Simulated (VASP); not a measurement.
# GaO3 (P-6m2) in VASP: relaxation of cell and atoms with PBE

Aim: the relaxation of cell and atoms of GaO3 with PBE.

Program: VASP 6.6.1. These are calculated values, not measurements. Logs are shortened: lines on timing, memory, paths and dates and some standing lists are left out, and cuts for length are marked.

### Step 1. The cell of the first run

It takes space group P-6m2 (No. 187, hexagonal). Conventional cell: a = 3.450 Å, b = 3.450 Å, c = 4.254 Å, α = 90.00°, β = 90.00°, γ = 120.00°. Within 2.1 Å of Ga (site symmetry -6m2) lie 5 O at 1.54 to 1.99 Å. O (site symmetry 3m) has 1 O at 1.17 Å and 1 Ga at 1.54 Å within 1.6 Å. O (site symmetry -6m2) has 3 Ga at 1.99 Å and 6 O at 2.52 Å within 2.6 Å.

The cell was generated, and may not be a known phase.

### Step 2. Relaxation of cell and atoms, PBE

Contents of INCAR:

```
SYSTEM = GaO3
ALGO     = Normal         ! electronic algorithm
EDIFF    = 1E-7           ! SCF threshold, eV
EDIFFG   = -0.08          ! ionic threshold
ENCUT    = 600            ! plane-wave cutoff, eV
GGA      = PE             ! functional
GGA_COMPAT= .False.      
IBRION   = 2              ! ionic algorithm
ISIF     = 3              ! what is computed and relaxed
ISMEAR   = 0              ! smearing method
LASPH    = .True.         ! aspherical terms in the spheres
LCHARG   = .False.        ! write CHGCAR
LREAL    = .False.        ! projectors in reciprocal space
LWAVE    = .False.        ! write WAVECAR
NELM     = 120            ! most SCF steps
NELMIN   = 4            
NSW      = 36             ! ionic steps
PREC     = Accurate       ! precision mode
SIGMA    = 0.2            ! smearing width, eV
```

Contents of KPOINTS:

```
k-points
0
Gamma
  7 7 5
  0 0 0
```

Contents of POSCAR:

```
GaO3
1.0
    3.4496042000      0.0000000000      0.0000000000
   -1.7248021000      2.9874448700      0.0000000000
    0.0000000000      0.0000000000      4.2538851600
Ga O
1 3
Direct
    0.0000000000      0.0000000000      0.5000000000
    0.0000000000      0.0000000000      0.8620077100
    0.0000000000      0.0000000000      0.1379922900
    0.3333333300      0.6666666700      0.5000000000
```

Potentials or basis: VASP PAW PBE potentials, release 64 (Ga_d, O).

Command:

```sh
cat potpaw_PBE.64/Ga_d/POTCAR potpaw_PBE.64/O/POTCAR > POTCAR
mpirun -np 1 vasp_std > vasp.out
```

OUTCAR:

```text
SYSTEM = GaO3
   EDIFF = 1E-7
   EDIFFG = -0.08
   ENCUT = 600
   GGA = PE
   IBRION = 2
   ISIF = 3
   ISMEAR = 0
   LASPH = .True.
   LREAL = .False.
   NELM = 120
   NELMIN = 4
   NSW = 36
   PREC = Accurate

 ion  position               nearest neighbor table
   1  0.000  0.000  0.500-   2 1.54   3 1.54   4 1.99   4 1.99   4 1.99
   2  0.000  0.000  0.862-   3 1.17   1 1.54
   3  0.000  0.000  0.138-   2 1.17   1 1.54
   4  0.333  0.667  0.500-   1 1.99   1 1.99   1 1.99

  LATTYP: Found a hexagonal cell.
 ALAT       =     3.4496042000
 C/A-ratio  =     1.2331516642

  Lattice vectors:

 A1 = (   3.4496042000,   0.0000000000,   0.0000000000)
 A2 = (  -1.7248021000,   2.9874448700,   0.0000000000)
 A3 = (   0.0000000000,   0.0000000000,   4.2538851600)

Analysis of symmetry for initial positions (statically):
=====================================================================
 Subroutine PRICEL returns:
 Original cell was already a primitive cell.

 Routine SETGRP: Setting up the symmetry group for a
 hexagonal supercell.

 Subroutine GETGRP returns: Found 12 space group operations
 (whereof 12 operations were pure point group operations)
 out of a pool of 24 trial point group operations.

The static configuration has the point symmetry D_3h.

Analysis of symmetry for dynamics (positions and initial velocities):
=====================================================================
 Subroutine PRICEL returns:
 Original cell was already a primitive cell.

 Routine SETGRP: Setting up the symmetry group for a
 hexagonal supercell.

 Subroutine GETGRP returns: Found 12 space group operations
 (whereof 12 operations were pure point group operations)
 out of a pool of 24 trial point group operations.

The dynamic configuration has the point symmetry D_3h.

 Subroutine INISYM returns: Found 12 space group operations
 (whereof 12 operations are pure point group operations),
 and found     1 'primitive' translations

----------------------------------------------------------------------------------------

                                     Primitive cell

  volume of cell :      43.8384

  direct lattice vectors                    reciprocal lattice vectors
     3.449604200  0.000000000  0.000000000     0.289888330  0.167367105  0.000000000
    -1.724802100  2.987444870  0.000000000     0.000000000  0.334734211  0.000000000
     0.000000000  0.000000000  4.253885160     0.000000000  0.000000000  0.235079219

  length of vectors
     3.449604200  3.449604200  4.253885160     0.334734210  0.334734211  0.235079219

  position of ions in fractional coordinates (direct lattice)
     0.000000000  0.000000000  0.500000000
     0.000000000  0.000000000  0.862007710
     0.000000000  0.000000000  0.137992290
     0.333333330  0.666666670  0.500000000

  ion indices of the primitive-cell ions
   primitive index   ion index
                 1           1
                 2           2
                 3           3
                 4           4

----------------------------------------------------------------------------------------

 KPOINTS: k-points

Automatic generation of k-mesh.
 Grid dimensions read from file:
 generate k-points for:    7    7    5

 Generating k-lattice:

  Cartesian coordinates                     Fractional coordinates (reciprocal lattice)
     0.041412619  0.023909586  0.000000000     0.142857143  0.000000000  0.000000000
     0.000000000  0.047819173  0.000000000     0.000000000  0.142857143  0.000000000
     0.000000000  0.000000000  0.047015844     0.000000000  0.000000000  0.200000000

  Length of vectors
     0.047819173  0.047819173  0.047015844

  Shift w.r.t. Gamma in fractional coordinates (k-lattice)
     0.000000000  0.000000000  0.000000000

 Subroutine IBZKPT returns following result:
 ===========================================

 Found     24 irreducible k-points:

 Following reciprocal coordinates:
            Coordinates               Weight
  0.000000  0.000000  0.000000      1.000000
  0.142857  0.000000  0.000000      6.000000
  0.285714  0.000000  0.000000      6.000000
  0.428571  0.000000  0.000000      6.000000
  0.142857  0.142857  0.000000      6.000000
  0.285714  0.142857  0.000000     12.000000
[... 16 lines left out ...]
  0.428571  0.142857  0.400000     12.000000
  0.285714  0.285714  0.400000     12.000000
   k-points           NKPTS =     24   k-points in BZ     NKDIM =     24   number of bands    NBANDS=     19
   number of dos      NEDOS =    301   number of ions     NIONS =      4
   total plane-waves  NPLWV =  28224
   dimension x,y,z NGX =    28 NGY =   28 NGZ =   36
   dimension x,y,z NGXF=    56 NGYF=   56 NGZF=   72
   ions per type =               1   3
   NGX,Y,Z   is equivalent  to a cutoff of  13.49, 13.49, 14.07 a.u.
   NGXF,Y,Z  is equivalent  to a cutoff of  26.99, 26.99, 28.14 a.u.
 SYSTEM =  GaO3
   PREC   = accura    normal or accurate (medium, high low for compatibility)
   ISTART =      0    job   : 0-new  1-cont  2-samecut
   ICHARG =      2    charge: 1-file 2-atom 10-const
   ISPIN  =      1    spin polarized calculation?
   LNONCOLLINEAR =      F non collinear calculations
   LSORBIT =      F    spin-orbit coupling
   LASPH  =      T    aspherical Exc in radial PAW
   ENCUT  =  600.0 eV  44.10 Ry    6.64 a.u.   6.89  6.89  8.50*2*pi/ulx,y,z
   NELM   =    120;   NELMIN=  4; NELMDL= -5     # of ELM steps
   EDIFF  = 0.1E-06   stopping-criterion for ELM
   LREAL  =      F    real-space projection
   EDIFFG = -.8E-01   stopping-criterion for IOM
   NSW    =     36    number of steps for IOM
   IBRION =      2    ionic relax: 0-MD 1-quasi-New 2-CG
   NFREE  =      1    steps in history (QN), initial steepest desc. (CG)
   ISIF   =      3    stress and relaxation
   ISYM   =      2    0-nonsym 1-usesym 2-fastsym
   POTIM  = 0.5000    time-step for ionic-motion
   TEBEG  =    0.0;   TEEND  =   0.0 temperature during run
   PSTRESS=    0.0 pullay stress
   NELECT =      31.0000    total number of electrons
   NUPDOWN=      -1.0000    fix difference up-down
   EMIN   =  10.00;   EMAX   =-10.00  energy-range for DOS
   EFERMI =   0.00;   METHOD = LEGACY
   ISMEAR =     0;   SIGMA  =   0.20  broadening in eV -4-tet -1-fermi 0-gaus
   EFERMI_NEDOS =   21; number of points for ismear=-14 and -15
   IALGO  =     38    algorithm
   IMIX   =      4    mixing-type and parameters
     AMIX     =   0.40;   BMIX     =  1.00
     AMIX_MAG =   1.60;   BMIX_MAG =  1.00
  volume/ion in A,a.u.               =      10.96        73.96
  Fermi-wavevector in a.u.,A,eV,Ry     =   1.458513  2.756191 28.943147  2.127261
  Thomas-Fermi vector in A             =   2.575189
   LORBIT       =      0    0 simple, 1 ext, 2 COOP (PROOUT), +10 PAW based schemes
   GGA     = PE    functional components
   LHFCALC =     F    Hartree Fock is set to
   AEXX    =    0.0000 exact exchange contribution
   IVDW    =     0    specifies the selected vdW correction
   LEPSILON=     F    determine dielectric tensor
   LRPA    =     F    only Hartree local field effects (RPA)
 conjugate gradient relaxation of ions
 non-spin polarized calculation
 Gauss-broadening in eV      SIGMA  =   0.20
  energy-cutoff  :      600.00
  volume of cell :       43.84
 maximum number of plane-waves:      1477
 NGX is ok and might be reduce to    28

--------------------------------------- Ionic step        1  -------------------------------------------

 number of electron      31.0000014 magnetization

 Free energy of the ion-electron system (eV)
  ---------------------------------------------------
  ext. energy  EPLUGINS =         0.00000000
  ---------------------------------------------------
  free energy    TOTEN  =       -15.13106382 eV

  energy without entropy =      -15.05031891  energy(sigma->0) =      -15.09069136

 E-fermi :   3.3145     XC(G=0): -10.2675

 val. band max:        3.2765493520   @ k =   0.4286   0.1429   0.4000
 cond. band min:       3.3254886441   @ k =   0.1429   0.0000   0.0000
 fundamental gap:      0.0489392920
 Fermi energy:         3.3144614671

 k-point     1 :       0.0000    0.0000    0.0000
  band No.  band energies     occupation
      1     -24.5836      2.00000
      2     -14.8286      2.00000
      3     -13.6869      2.00000
      4     -13.4981      2.00000
      5     -10.8602      2.00000
      6     -10.8602      2.00000
[... 11 lines left out ...]
     18      10.1771      0.00000
     19      12.9444      0.00000
[... 539 lines left out ...]
  energy  without entropy=      -15.0503189050  energy(sigma->0) =      -15.09069136

--------------------------------------- Ionic step        2  -------------------------------------------

 number of electron      30.9999948 magnetization

 E-fermi :  -1.1600     XC(G=0):  -8.2636

 val. band max:       -1.1606898796   @ k =   0.1429   0.1429   0.4000
 cond. band min:      -1.1200196037   @ k =   0.4286   0.0000   0.0000
 fundamental gap:      0.0406702759
 Fermi energy:        -1.1599717491

 k-point     1 :       0.0000    0.0000    0.0000
  band No.  band energies     occupation
      1     -20.4542      2.00000
      2     -18.5115      2.00000
      3     -16.4736      2.00000
      4     -16.4736      2.00000
      5     -16.3421      2.00000
      6     -16.3421      2.00000
[... 11 lines left out ...]
     18      -0.0451      0.00000
     19       5.6318      0.00000
[... 573 lines left out ...]
  FREE ENERGIE OF THE ION-ELECTRON SYSTEM (eV)
  ---------------------------------------------------
  free  energy   TOTEN  =       -19.1821147683 eV

  energy  without entropy=      -19.0508305088  energy(sigma->0) =      -19.11647264

[... ionic steps 4 to 10 ...]

--------------------------------------- Ionic step       11  -------------------------------------------

 number of electron      30.9999980 magnetization

------------------------ aborting loop because EDIFF is reached ----------------------------------------

  FORCE on cell =-STRESS in cart. coord.  units (eV):
  Direction    XX          YY          ZZ          XY          YZ          ZX
  --------------------------------------------------------------------------------------
  -------------------------------------------------------------------------------------
  Total        0.3326019      0.3326019      1.1967049      0.0000000      0.0000000     -0.0000000
  in kB       10.7869962     10.7869962     38.8117236      0.0000000      0.0000000     -0.0000000
  external PRESSURE =      20.1285720 kB  Pullay stress =       0.0000000 kB
[... 61 lines left out ...]
  energy  without entropy=      -19.7396135197  energy(sigma->0) =      -19.79115359

--------------------------------------- Ionic step       13  -------------------------------------------

 number of electron      30.9999985 magnetization

 Free energy of the ion-electron system (eV)
  ---------------------------------------------------
  ext. energy  EPLUGINS =         0.00000000
  ---------------------------------------------------
  free energy    TOTEN  =       -19.84379406 eV

  energy without entropy =      -19.74083911  energy(sigma->0) =      -19.79231659

 E-fermi :   2.7611     XC(G=0):  -9.9166

 val. band max:        2.7553704715   @ k =   0.4286   0.0000   0.2000
 cond. band min:       2.7923700643   @ k =   0.4286   0.0000   0.4000
 fundamental gap:      0.0369995928
 Fermi energy:         2.7610715869

 k-point     1 :       0.0000    0.0000    0.0000
  band No.  band energies     occupation
      1     -21.3479      2.00000
      2     -18.1577      2.00000
      3     -13.2034      2.00000
      4     -13.2034      2.00000
      5     -12.8362      2.00000
      6     -12.8362      2.00000
[... 11 lines left out ...]
     18       7.5964      0.00000
     19       9.7746      0.00000
[... 535 lines left out ...]
  FREE ENERGIE OF THE ION-ELECTRON SYSTEM (eV)
  ---------------------------------------------------
  free  energy   TOTEN  =       -19.8437940632 eV

  energy  without entropy=      -19.7408391079  energy(sigma->0) =      -19.79231659

 reached required accuracy - stopping structural energy minimisation
```

It took 4.3 min on 1 thread of Intel Xeon 8481C, shared host; peak memory 0.19 GiB.

What came out:

```
Free energy                           : -19.8438 eV
Relaxed volume                        : 12.43 Å³/atom
Relaxed cell                          : a = 3.249 Å, b = 3.249 Å, c = 5.441 Å, α = 90.00°, β = 90.00°, γ = 120.00°
Space group after relaxing (to 0.1 Å) : P-6m2 (No. 187)
Energy gained by relaxing             : 1178.2 meV/atom
Ionic steps                           : 13
Pressure after relaxing               : -0.1 GPa
Largest force after relaxing          : 0.004 eV/Å
Band gap on the k mesh                : zero (an odd number of electrons rules out a gap without spin polarisation)
```

Forces in eV/Å, atoms in the order of the input:
```
Ga   0.000  0.000  0.000
O    0.000  0.000  0.004
O    0.000  0.000 -0.004
O    0.000  0.000  0.000
```

Step by step:
| step | energy change (eV) | largest force (eV/Å) | pressure (GPa) | volume (Å³) |
| --- | --- | --- | --- | --- |
| 1 | 0.0000 | 0.4822 | 65.41 | 43.84 |
| 2 | 0.5230 | 6.6167 | -32.62 | 72.82 |
| 3 | -4.0511 | 4.2904 | -12.88 | 56.22 |
| 4 | -4.1400 | 4.0338 | -10.26 | 55.01 |
| 5 | -4.1730 | 3.7055 | -6.57 | 53.65 |
| 6 | -3.1218 | 19.4339 | 20.58 | 51.23 |
| 7 | -4.4766 | 1.4606 | -2.11 | 52.67 |
| 8 | -4.4780 | 0.8817 | -2.76 | 52.75 |
| 9 | -4.7048 | 0.1574 | -1.98 | 50.66 |
| 10 | -4.7093 | 0.2899 | -1.63 | 50.35 |
| 11 | -4.6984 | 1.1909 | 2.01 | 49.40 |
| 12 | -4.7116 | 0.1243 | -0.59 | 50.06 |
| 13 | -4.7127 | 0.0038 | -0.12 | 49.73 |

Final structure:
```
Ga O
1.0
     3.24869    0.00000    0.00000
    -1.62434    2.81345    0.00000
     0.00000    0.00000    5.44137
Ga O
1 3
Direct
  0.00000 0.00000 0.50000
  0.00000 0.00000 0.88000
  0.00000 0.00000 0.12000
  0.33333 0.66667 0.50000
```

Caveat: the standard files for N, O and F lose accuracy on very short bonds; a cell axis changed by over 15 % at a fixed basis, so the end point is rough; an odd number of electrons without spin polarisation forces a metal; a magnetic or distorted state may lie lower.

The gap in the log of VASP goes by the Fermi energy; the results here count the filled bands.